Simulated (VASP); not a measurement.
Runs of VASP 6.6.1 on Hf. The structure is that of space group P6_3/mmc (No. 194), or close to it. The cells are those of the table. 

```csv
task,cell,k mesh,cutoff (eV),gap on the mesh (eV),pressure (GPa),relaxed volume (Å³/atom)
single point,"a = 4.988, b = 4.988, c = 5.021 Å, angles 90.0, 90.0, 120.0°, 4 atoms",6 × 6 × 4,520,none,-0.4,-
single point,"a = 3.440, b = 3.440, c = 9.369 Å, angles 90.0, 90.0, 120.0°, 4 atoms",6 × 6 × 2,520,none,93.6,-
single point,"a = 4.997, b = 4.997, c = 4.963 Å, angles 90.0, 90.0, 120.0°, 4 atoms",12 × 12 × 10,520,none,-0.4,-
relaxation of cell and atoms,"relaxed from a = 3.440, b = 3.440, c = 9.369 Å, angles 90.0, 90.0, 120.0°, 4 atoms",6 × 6 × 2,600,none,0.0,26.27
relaxation of cell and atoms,"relaxed from a = 4.993, b = 4.993, c = 4.896 Å, angles 90.0, 90.0, 120.0°, 4 atoms",6 × 6 × 4,600,none,0.1,26.83
single point,"a = 4.993, b = 4.993, c = 4.896 Å, angles 90.0, 90.0, 120.0°, 4 atoms",6 × 6 × 2,520,none,(a),-
```

Alike in all rows: level PBE; potentials or basis VASP PAW PBE potentials, release 64 (Hf_pv); no spin polarisation; smearing gaussian 0.1 eV.

Estimate the missing entries.

(a) -0.3.

Caveats: some runs use coarse meshes; spin-orbit coupling is left out, which moves the levels of the heavy elements; atoms lie so close that the PAW spheres overlap strongly, which falsifies energies and pressures (at least some runs); the stress differs along the axes, from -8 to 144 GPa (at least some runs); a cell axis changed by over 15 % at a fixed basis, so the end point is rough (at least some runs).

A k mesh can miss the band edges, and the runs leave out spin-orbit coupling on Hf.

A gap of «none» marks levels without a gap at the run's occupations.

Wall time of the runs with 4 atoms in the input: PBE single point (4 runs), 22 s to 3.7 min each; PBE cell relaxation (2 runs), 2.4 to 18 min each. They ran on one MPI rank of Intel Xeon 6975P-C (Granite Rapids). Launch command: `mpirun -np 1 vasp_std > vasp.out`. The times give a sense of scale, and aren't a controlled comparison. The hosts were shared with other jobs, which can slow a run.
